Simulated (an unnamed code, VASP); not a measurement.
## YMg2O2 in VASP and in the unnamed code

```
CELL_PARAMETERS angstrom
-1.94371 1.94371 4.78843
1.94371 -1.94371 4.78843
1.94371 1.94371 -4.78843
ATOMIC_POSITIONS crystal
Y 0.00000 0.00000 0.00000
Mg 0.32870 0.32870 0.00000
Mg 0.67130 0.67130 0.00000
O 0.75000 0.25000 0.50000
O 0.25000 0.75000 0.50000
```

Change from the starting cell: species swapped into the ErSi2Ru2 type (I4/mmm, No. 139).

Alike in both runs: functional PBE; k mesh 14 × 14 × 14; occupations gaussian, width 0.1 eV; no spin polarisation.

The unnamed code relaxed the structure, and its values are those at the end. VASP's run is a single point on that final structure, the one shown.

|  | VASP | unnamed code |
| --- | --- | --- |
| version | VASP 6.6.1 | unnamed code |
| potentials or method | VASP PAW PBE potentials, release 64 (Y_sv, Mg, O) | scalar-relativistic, plane waves, PAW |
| plane-wave cutoff (eV) | 520 | 420 |
| valence electrons in the cell | 27 | 43 |

|  | VASP | unnamed code | unnamed code less VASP |
| --- | --- | --- | --- |
| gap on the k mesh at the Fermi level (eV) | none | none | - |
| pressure (GPa) | -0.3 | 0.0 | +0.29 |
| rms of the force components (eV/Å) | 0.004 | 0.000 | -0.0038 |

A gap of «none» marks a metal or a gap that the smearing closes. With one functional, cell and mesh, what is left measures potentials, basis and numerics. VASP's potentials hold 27 valence electrons a cell and the unnamed code's 43, so a difference there can come from the potentials and not from the codes.

Cost of the runs:

|  | VASP | unnamed code |
| --- | --- | --- |
| wall time | not given | 90 s |
| run on | 1 core | 1 thread |
| processor | AMD EPYC 9R14 (Zen 4) | Arm Neoverse V2 |
| launch command | `mpirun -np 1 vasp_std > vasp.out` | `dft run input.yaml --threads 1 --pin off --max-ram 2560MiB --backend cpu --events-out ev --progress --plain --runs-dir out` |

Each run was timed once on a shared host, so it is rough. The unnamed code's time covers its whole relaxation, of 4 steps. The unnamed code was a development build.
